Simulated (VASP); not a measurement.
Write the native input for VASP 6.6.1 that does the following.

| Quantity | Value |
| --- | --- |
| Task | single point |
| Functional | PBE |
| Potentials or basis | VASP PAW PBE potentials, release 64 (Ta_pv, Bi_d, O) |
| Cutoff | 600 eV |
| k mesh | 4 × 4 × 4 |
| Occupations | gaussian, width 0.15 eV |
| Spin | no spin polarisation |
| Dipole correction | no |
| Further INCAR settings | ALGO = Normal; EDIFF = 1e-06; NBANDS = 23 |

The structure of TaBiO lies in POSCAR:

```
TaBiO
1.0
    4.4629450548      0.0000000031      0.0000000000
   -2.2314725301      3.8650237916      0.0000000000
    0.0000000000      0.0000000000      3.0854199277
Ta Bi O
1 1 1
Direct
    0.0000000000      0.0000000000      0.0000000000
    0.6666666667      0.3333333333      0.5000000000
    0.3333333333      0.6666666667      0.5000000000
```

The cell was built from a structure type or drawn by symmetry, and may not be a known phase.

The input as run:

INCAR

```
SYSTEM = TaBiO
  PREC = Accurate
  ENCUT = 600
  EDIFF = 1E-6
  ISMEAR = 0
  SIGMA = 0.15
  LREAL = .False.
  LASPH = .True.
  NELM = 120
  ALGO = Normal
  ISIF = 2
  LWAVE = .False.
  LCHARG = .False.
  GGA = PE
  NBANDS = 23
  GGA_COMPAT = .False.
```

KPOINTS

```
Automatic mesh
0
Gamma
  4 4 4
  0 0 0
```

Potentials or basis: VASP PAW PBE potentials, release 64 (Ta_pv, Bi_d, O).

Command:

```console
$ cat potpaw_PBE.64/Ta_pv/POTCAR potpaw_PBE.64/Bi_d/POTCAR potpaw_PBE.64/O/POTCAR > POTCAR
$ mpirun -np 1 vasp_std > vasp.out
```

Results of the run:

| Item | Value |
| --- | --- |
| Pressure | 0.5 GPa |
| Band gap on the k mesh | zero (bands 16 and 17 overlap by 0.51 eV) |

Caveat: the k points lie up to 0.51 Å⁻¹ apart, too coarse for converged energies and pressures of a metal; spin-orbit coupling is left out, which moves the levels of the heavy elements.

Wall time 10 s on 1 thread of Intel(R) Xeon(R) 6975P-C (Granite Rapids), on a shared host, peak memory 0.2 GiB.
